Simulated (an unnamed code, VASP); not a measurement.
**One calculation of TiAl, two programs**

The input INCAR:

```
SYSTEM = TiAl
  ALGO = Fast
  EDIFF = 1E-6
  ENCUT = 520
  GGA = PE
  ISIF = 2
  ISMEAR = 0
  LASPH = .True.
  LCHARG = .False.
  LREAL = .False.
  LWAVE = .False.
  NBANDS = 23
  NELM = 60
  PREC = Accurate
  SIGMA = 0.1
```

KPOINTS

```
k-points
0
Gamma
  6 6 4
  0 0 0
```

The input POSCAR:

```
TiAl
1.0
    3.6502070869      0.0000000000      0.0000000000
   -1.8251035434      3.1611720663      0.0000000000
    0.0000000000      0.0000000000      5.8456807714
Ti Al
2 2
Direct
    0.3333333333      0.6666666667      0.0000000000
    0.6666666667      0.3333333333      0.5000000000
    0.3333333333      0.6666666667      0.3821000000
    0.6666666667      0.3333333333      0.8821000000
```

Input for the unnamed code:

```yaml
crystal:
  lattice:
    - [3.6502070869, 0.0, 0.0]
    - [-1.8251035434, 3.1611720663, 0.0]
    - [0.0, 0.0, 5.8456807714]
  atoms:
    - { symbol: Ti, position: [0.3333333333, 0.6666666667, 0.0] }
    - { symbol: Ti, position: [0.6666666667, 0.3333333333, 0.5] }
    - { symbol: Al, position: [0.3333333333, 0.6666666667, 0.3821] }
    - { symbol: Al, position: [0.6666666667, 0.3333333333, 0.8821] }
basis:
  ecutwfc: 420
kpoints:
  mp_grid: { grid: [6, 6, 4] }
hamiltonian:
  xc: pbe
scf:
  occupations: { method: gaussian, width: 0.1 }
  lower_state_search: "off"
output:
  forces: true
  stress: true
  eigenvalues: true
```

Alike in both runs: task single point; functional PBE; k mesh 6 × 6 × 4; occupations gaussian, width 0.1 eV; no spin polarisation.

|  | VASP | unnamed code |
| --- | --- | --- |
| version | VASP 6.6.1 | unnamed code |
| potentials or method | VASP PAW PBE potentials, release 64 (Ti_sv, Al) | scalar-relativistic, plane waves, PAW |
| plane-wave cutoff (eV) | 520 | 420 |
| valence electrons in the cell | 30 | 30 |

|  | VASP | unnamed code | unnamed code less VASP |
| --- | --- | --- | --- |
| gap on the k mesh at the Fermi level (eV) | none | none | - |
| rms of the force components (eV/Å) | 0.336 | 0.336 | +0.0006 |

Atom by atom the forces differ by 0.001 eV/Å (rms over components). A gap of «none» marks a metal or a gap that the smearing closes.

Cost of the runs:

|  | unnamed code | VASP |
| --- | --- | --- |
| wall time | 1.3 s | not given |
| run on | 1 thread | 1 core |
| processor | Intel Xeon 6975P-C (Granite Rapids) | AMD EPYC 7R13 (Zen 3) |
| launch command | `dft run input.yaml --threads 1 --pin off --max-ram 2560MiB --backend cpu --events-out ev --progress --plain --runs-dir out` | `mpirun -np 1 vasp_std > vasp.out` |

Each run was timed once on a shared host, so it is rough. A run may also have computed things that aren't shown. The unnamed code was a development build. These times show the scale of the cost.
